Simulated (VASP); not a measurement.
# EuBi (F-43m) in VASP: single point with r2SCAN

Aim: the single point of EuBi with r2SCAN.

Program: VASP 6.6.1. These are calculated values, not measurements. Logs are shortened: lines on timing, memory, paths and dates and some standing lists are left out, and cuts for length are marked.

## 1. The cell of the first run

It takes space group F-43m (No. 216, cubic). The conventional cell has a = 7.401 Å, b = 7.401 Å, c = 7.401 Å, α = 90.00°, β = 90.00°, γ = 90.00°. Within 4.2 Å of Eu (site symmetry -43m) lie 4 Bi at 3.20 Å. Within 4.2 Å of Bi (site symmetry -43m) lie 4 Eu at 3.20 Å.

## 2. Single point, r2SCAN

POSCAR

```
EuBi
1.0
    0.0000000000      3.7006401712      3.7006401712
    3.7006401712      0.0000000000      3.7006401712
    3.7006401712      3.7006401712      0.0000000000
Eu Bi
1 1
Direct
    0.0000000000      0.0000000000      0.0000000000
    0.2500000000      0.2500000000      0.2500000000
```

INCAR.step1

```
PREC = Accurate ; ENCUT = 800
ISMEAR = 0 ; SIGMA = 0.05
LREAL = False ; LASPH = True
NELM = 300 ; NBANDS = 23
GGA = PE ; ALGO = All
EDIFF = 1E-5 ; LWAVE = True
LCHARG = False ; GGA_COMPAT = False
LMAXMIX = 6 ; ISEARCH = 1
KPAR = 4
```

INCAR.step2

```
PREC = Accurate ; ENCUT = 800
EDIFF = 1E-6 ; ISMEAR = 0
SIGMA = 0.05 ; LREAL = False
LASPH = True ; NELM = 300
ALGO = All ; ISIF = 2
LWAVE = False ; LCHARG = False
METAGGA = R2SCAN ; LMIXTAU = True
NBANDS = 23 ; ISTART = 1
GGA_COMPAT = False ; LMAXMIX = 6
ISEARCH = 1 ; KPAR = 4
```

KPOINTS

```
Automatic mesh
0
Gamma
  8 8 8
```

Potentials or basis: VASP PAW PBE potentials, release 64 (Eu, Bi_d).

Launch:

```sh
> cat potpaw_PBE.64/Eu/POTCAR potpaw_PBE.64/Bi_d/POTCAR > POTCAR
> cp INCAR.step1 INCAR
> mpirun -np 4 vasp_std > vasp.out
> cp INCAR.step2 INCAR
> mpirun -np 4 vasp_std > vasp.out
```

OUTCAR:

```text
PREC = Accurate
   ENCUT = 800
   EDIFF = 1E-6
   ISMEAR = 0
   LREAL = False
   LASPH = True
   NELM = 300
   ISIF = 2
   METAGGA = R2SCAN
   ISTART = 1

 ion  position               nearest neighbor table
   1  0.000  0.000  0.000-   2 3.20   2 3.20   2 3.20   2 3.20
   2  0.250  0.250  0.250-   1 3.20   1 3.20   1 3.20   1 3.20

  LATTYP: Found a face centered cubic cell.
 ALAT       =     7.4012803424

  Lattice vectors:

 A1 = (   0.0000000000,   3.7006401712,   3.7006401712)
 A2 = (   3.7006401712,   0.0000000000,   3.7006401712)
 A3 = (   3.7006401712,   3.7006401712,   0.0000000000)

Analysis of symmetry for initial positions (statically):
=====================================================================
 Subroutine PRICEL returns:
 Original cell was already a primitive cell.

 Routine SETGRP: Setting up the symmetry group for a
 face centered cubic supercell.

 Subroutine GETGRP returns: Found 24 space group operations
 (whereof 24 operations were pure point group operations)
 out of a pool of 48 trial point group operations.

The static configuration has the point symmetry T_d .

Analysis of symmetry for dynamics (positions and initial velocities):
=====================================================================
 Subroutine PRICEL returns:
 Original cell was already a primitive cell.

 Routine SETGRP: Setting up the symmetry group for a
 face centered cubic supercell.

 Subroutine GETGRP returns: Found 24 space group operations
 (whereof 24 operations were pure point group operations)
 out of a pool of 48 trial point group operations.

The dynamic configuration has the point symmetry T_d .

 Subroutine INISYM returns: Found 24 space group operations
 (whereof 24 operations are pure point group operations),
 and found     1 'primitive' translations

----------------------------------------------------------------------------------------

                                     Primitive cell

  volume of cell :     101.3586

  direct lattice vectors                    reciprocal lattice vectors
     0.000000000  3.700640171  3.700640171    -0.135111758  0.135111758  0.135111758
     3.700640171  0.000000000  3.700640171     0.135111758 -0.135111758  0.135111758
     3.700640171  3.700640171  0.000000000     0.135111758  0.135111758 -0.135111758

  length of vectors
     5.233495520  5.233495520  5.233495520     0.234020430  0.234020430  0.234020430

  position of ions in fractional coordinates (direct lattice)
[... 77 lines left out ...]
   ENCUT  =  800.0 eV  58.80 Ry    7.67 a.u.  12.07 12.07 12.07*2*pi/ulx,y,z
   NELM   =    300;   NELMIN=  2; NELMDL=  0     # of ELM steps
   EDIFF  = 0.1E-05   stopping-criterion for ELM
   LREAL  =      F    real-space projection
   EDIFFG = 0.1E-04   stopping-criterion for IOM
   NSW    =      0    number of steps for IOM
   IBRION =     -1    ionic relax: 0-MD 1-quasi-New 2-CG
   NFREE  =      0    steps in history (QN), initial steepest desc. (CG)
   ISIF   =      2    stress and relaxation
   ISYM   =      2    0-nonsym 1-usesym 2-fastsym
   POTIM  = 0.5000    time-step for ionic-motion
   TEBEG  =    0.0;   TEEND  =   0.0 temperature during run
   PSTRESS=    0.0 pullay stress
   NELECT =      32.0000    total number of electrons
   NUPDOWN=      -1.0000    fix difference up-down
   EMIN   =  10.00;   EMAX   =-10.00  energy-range for DOS
   EFERMI =   0.00;   METHOD = LEGACY
   ISMEAR =     0;   SIGMA  =   0.05  broadening in eV -4-tet -1-fermi 0-gaus
   EFERMI_NEDOS =   21; number of points for ismear=-14 and -15
   IALGO  =     58    algorithm
   IMIX   =      4    mixing-type and parameters
     AMIX     =   0.40;   BMIX     =  1.00
     AMIX_MAG =   1.60;   BMIX_MAG =  1.00
  volume/ion in A,a.u.               =      50.68       342.00
  Fermi-wavevector in a.u.,A,eV,Ry     =   1.114734  2.106542 16.907037  1.242632
  Thomas-Fermi vector in A             =   2.251332
   LORBIT       =      0    0 simple, 1 ext, 2 COOP (PROOUT), +10 PAW based schemes
   METAGGA = R2SCAN    functional components
   LHFCALC =     F    Hartree Fock is set to
   AEXX    =    0.0000 exact exchange contribution
   IVDW    =     0    specifies the selected vdW correction
   LEPSILON=     F    determine dielectric tensor
   LRPA    =     F    only Hartree local field effects (RPA)
 non-spin polarized calculation
 Gauss-broadening in eV      SIGMA  =   0.05
  energy-cutoff  :      800.00
  volume of cell :      101.36
 maximum number of plane-waves:      5226
   NGX = 25   NGY = 25   NGZ = 25

 number of electron      32.0000005 magnetization

 Free energy of the ion-electron system (eV)
  ---------------------------------------------------
  ext. energy  EPLUGINS =         0.00000000
  ---------------------------------------------------
  free energy    TOTEN  =       -90.95712669 eV

  energy without entropy =      -90.91618486  energy(sigma->0) =      -90.93665577

 E-fermi :   1.1556     XC(G=0):  -8.2180

 val. band max:        1.1561740729   @ k =   0.5000   0.5000   0.0000
 cond. band min:       1.1603351503   @ k =  -0.3750   0.5000   0.1250
 fundamental gap:      0.0041610774
 Fermi energy:         1.1556193672

 k-point     1 :       0.0000    0.0000    0.0000
  band No.  band energies     occupation
      1     -41.0270      2.00000
      2     -20.4956      2.00000
      3     -20.4956      2.00000
      4     -20.4956      2.00000
      5     -20.4075      2.00000
      6     -20.4075      2.00000
[... 613 lines left out ...]
     22       4.4685      0.00000
     23       5.6620      0.00000

 [... further k-points ...]

------------------------ aborting loop because EDIFF is reached ----------------------------------------

  FORCE on cell =-STRESS in cart. coord.  units (eV):
  Direction    XX          YY          ZZ          XY          YZ          ZX
  --------------------------------------------------------------------------------------
  -------------------------------------------------------------------------------------
  Total       -1.0653357     -1.0653357     -1.0653357      0.0000000     -0.0000000     -0.0000000
  in kB      -16.8397832    -16.8397832    -16.8397832      0.0000000     -0.0000000     -0.0000000
  external PRESSURE =     -16.8397832 kB  Pullay stress =       0.0000000 kB

 VOLUME and BASIS-vectors are now :
 -----------------------------------------------------------------------------
  energy-cutoff  :      800.00
  volume of cell :      101.36
      direct lattice vectors                 reciprocal lattice vectors
     0.000000000  3.700640171  3.700640171    -0.135111758  0.135111758  0.135111758
     3.700640171  0.000000000  3.700640171     0.135111758 -0.135111758  0.135111758
     3.700640171  3.700640171  0.000000000     0.135111758  0.135111758 -0.135111758

 POSITION                                       TOTAL-FORCE (eV/Angst)
 -----------------------------------------------------------------------------------
      0.00000      0.00000      0.00000        -0.000000      0.000000      0.000000
      1.85032      1.85032      1.85032         0.000000     -0.000000     -0.000000
 -----------------------------------------------------------------------------------
    total drift:                               -0.000000     -0.000000     -0.000000

  FREE ENERGIE OF THE ION-ELECTRON SYSTEM (eV)
  ---------------------------------------------------
  free  energy   TOTEN  =       -90.9571266854 eV

  energy  without entropy=      -90.9161881122  energy(sigma->0) =      -90.93665740
```

OUTCAR.step1:

```text
PREC = Accurate
   ENCUT = 800
   ISMEAR = 0
   LREAL = False
   LASPH = True
[... 845 lines left out ...]
      0.00000      0.00000      0.00000         0.000000      0.000000      0.000000
      1.85032      1.85032      1.85032        -0.000000     -0.000000     -0.000000
 -----------------------------------------------------------------------------------
    total drift:                               -0.000000     -0.000000     -0.000000

  FREE ENERGIE OF THE ION-ELECTRON SYSTEM (eV)
  ---------------------------------------------------
  free  energy   TOTEN  =        -8.6937913214 eV

  energy  without entropy=       -8.6341838463  energy(sigma->0) =       -8.66398758
```

OSZICAR.step1:

```text
N       E                     dE             d eps       ncg     rms           ort
DAV:   1     0.304048293416E+03    0.30405E+03   -0.18281E+04   667   0.726E+03
DAV:   2     0.508394174337E+02   -0.25321E+03   -0.22799E+03   667   0.554E+02
DAV:   3    -0.467354785370E+01   -0.55513E+02   -0.53109E+02   667   0.207E+02
DAV:   4    -0.832175335830E+01   -0.36482E+01   -0.35158E+01   667   0.509E+01
[... 25 lines left out ...]
CGA:  30    -0.867463304273E+01   -0.15323E-01   -0.14617E-01   667   0.567E-01   0.590E-02
CGA:  31    -0.868232770623E+01   -0.76947E-02   -0.76675E-02   667   0.445E-01   0.270E-02
CGA:  32    -0.868609010686E+01   -0.37624E-02   -0.36173E-02   667   0.193E-01   0.465E-03
[... 21 lines left out ...]
CGA:  54    -0.869378341209E+01   -0.14719E-04   -0.14627E-04   667   0.770E-04   0.497E-05
CGA:  55    -0.869379132141E+01   -0.79093E-05   -0.78620E-05   667   0.686E-04  -0.238E-05
   1 F= -.86937913E+01 E0= -.86639876E+01  d E =-.596075E-01
```

It took 11 min on 4 MPI ranks of AMD EPYC 7R43 (Zen 3), shared host; peak memory 0.54 GiB.

What came out:

```yaml
Free_energy: -90.9571 eV
Pressure: -1.7 GPa
Band_gap_on_the_k_mesh: zero (bands 16 and 17 overlap by 0.03 eV)
```

Caveat: the PAW data sets were made with another functional, which shifts forces and pressure a little; spin-orbit coupling is left out, which moves the levels of the heavy elements; semilocal functionals describe open f shells poorly, which spoils levels, moments and volumes.
